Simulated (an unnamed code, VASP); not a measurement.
## One calculation of Ti3O4, two programs

```
CELL_PARAMETERS angstrom
3.13128 -4.03035 0.00000
3.13128 4.03035 0.00000
0.00000 0.00000 2.96903
ATOMIC_POSITIONS crystal
Ti 0.00000 0.00000 0.50000
Ti 0.50000 0.00000 0.00000
Ti 0.00000 0.50000 0.00000
O 0.76278 0.76278 0.00000
O 0.25888 0.74112 0.50000
O 0.23722 0.23722 0.00000
O 0.74112 0.25888 0.50000
```

Change from the starting cell: strain +0.0750 x Voigt [1, 0, 0, 0, 0, 0], atoms carried along.

Alike in both runs: task single point; functional PBEsol; k mesh 8 × 8 × 14; occupations gaussian, width 0.15 eV; no spin polarisation.

|  | VASP | unnamed code |
| --- | --- | --- |
| version | VASP 6.6.1 | unnamed code |
| potentials or method | VASP PAW PBE potentials, release 64 (Ti_sv, O) | scalar-relativistic, plane waves, PAW |
| plane-wave cutoff (eV) | 520 | 420 |
| valence electrons in the cell | 60 | 60 |

The unnamed code gave:

* gap on the k mesh at the Fermi level (eV): none
* pressure (GPa): -13.6
* traceless stress, the component that is largest in VASP (GPa): -6.97
* rms of the force components (eV/Å): 0.278

**Question.** Estimate VASP's values.

**Answer.** gap on the k mesh at the Fermi level (eV): none; pressure (GPa): -13.0; traceless stress, the component that is largest in VASP (GPa): -7.08; rms of the force components (eV/Å): 0.270.

VASP's potentials were made for PBE, not for PBEsol. Atom by atom the forces differ by 0.009 eV/Å (rms over components). A gap of «none» marks a metal or a gap that the smearing closes.

How long it took:

- unnamed code: 12 s of wall time on 2 threads of an Arm Neoverse V2, started by `dft run input.yaml --threads 2 --pin off --max-ram 5120MiB --backend cpu --events-out ev --progress --plain --runs-dir out`.

Each run was timed once on a host shared with other jobs, which can slow it. A time includes anything else that the run computed. The unnamed code was a development build.
